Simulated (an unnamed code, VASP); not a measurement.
BN: VASP beside the unnamed code

Contents of INCAR:

```
ALGO     = Normal         # electronic algorithm
DIPOL    = 0.5 0.5 0.500
EDIFF    = 1E-6           # SCF threshold, eV
ENCUT    = 520            # plane-wave cutoff, eV
GGA      = PE             # functional
GGA_COMPAT= F            
IDIPOL   = 3            
ISIF     = 2              # what is computed and relaxed
ISMEAR   = 0              # smearing method
IVDW     = 12             # dispersion correction
LASPH    = T              # aspherical terms in the spheres
LCHARG   = T              # write CHGCAR
LDIPOL   = T            
LELF     = T              # ELF
LREAL    = F              # projectors in reciprocal space
LVACPOTAV= T            
LVHAR    = T            
LWAVE    = F              # write WAVECAR
NBANDS   = 11             # bands
NELM     = 120            # most SCF steps
NELMDL   = -8           
PREC     = Accurate       # precision mode
SIGMA    = 0.02           # smearing width, eV
```

The input KPOINTS:

```
k-points
0
Gamma
  12 12 1
```

File POSCAR:

```
BN
1.0
    2.3200000000      0.0000000000      0.0000000000
   -1.1600000000      2.0091789368      0.0000000000
    0.0000000000      0.0000000000     28.0000000000
B N
1 1
Direct
    0.3333333333      0.6666666667      0.5101964286
    0.6666666667      0.3333333333      0.4898035714
```

Input for the unnamed code:

```yaml
crystal:
  lattice:
    - [2.32, 0.0, 0.0]
    - [-1.16, 2.0091789368, 0.0]
    - [0.0, 0.0, 28.0]
  atoms:
    - { symbol: B, position: [0.3333333333, 0.6666666667, 0.5101964286] }
    - { symbol: "N", position: [0.6666666667, 0.3333333333, 0.4898035714] }
  periodic: [true, true, false]
basis:
  ecutwfc: 420
kpoints:
  mp_grid: { grid: [12, 12, 1] }
hamiltonian:
  xc: pbe
  pseudopotentials: { kind: paw, paw: { folder: soft_1 } }
  dispersion: d3bj
scf:
  occupations: { method: gaussian, width: 0.02 }
output:
  forces: true
  stress: true
  eigenvalues: true
  write_density: true
  write_potential: true
  elf: true
  volumetric_format: npy
```

Alike in both runs: task single point; functional PBE; dispersion D3(BJ); k mesh 12 × 12 × 1; occupations gaussian, width 0.02 eV; no spin polarisation.

```csv
,VASP,unnamed code
version,VASP 6.6.1,unnamed code
potentials or method,"VASP PAW PBE potentials, release 64 (B, N), cutoff 520 eV","scalar-relativistic, plane waves, PAW"
valence electrons in the cell,8,8
```

```tsv
	VASP	unnamed code	unnamed code less VASP
gap on the k mesh at the Fermi level (eV)	none	none	-
rms of the force components (eV/Å)	4.538	4.554	+0.0168
work function, face that differs most (eV)	5.72	5.71	-0.007
```

Atom by atom the forces differ by 0.017 eV/Å (rms over components). A gap of «none» marks a metal or a gap that the smearing closes. The unnamed code's warnings: xc potential rough in thin density.

Cost of the runs:

|  | VASP | unnamed code |
| --- | --- | --- |
| wall time | not given | 5.2 s |
| run on | 1 core | 1 thread |
| processor | AMD EPYC 7R13 (Zen 3) | Arm Neoverse V2 |
| launch command | `mpirun -np 1 vasp_std > vasp.out` | `dft run input.yaml --threads 1 --pin off --max-ram 3072MiB --backend cpu --events-out ev --progress --plain --runs-dir out` |

Each time is that of a single run on a host shared with other jobs, which can slow it. A run may also have computed things that aren't shown. The unnamed code was a development build. These times show the scale of the cost.
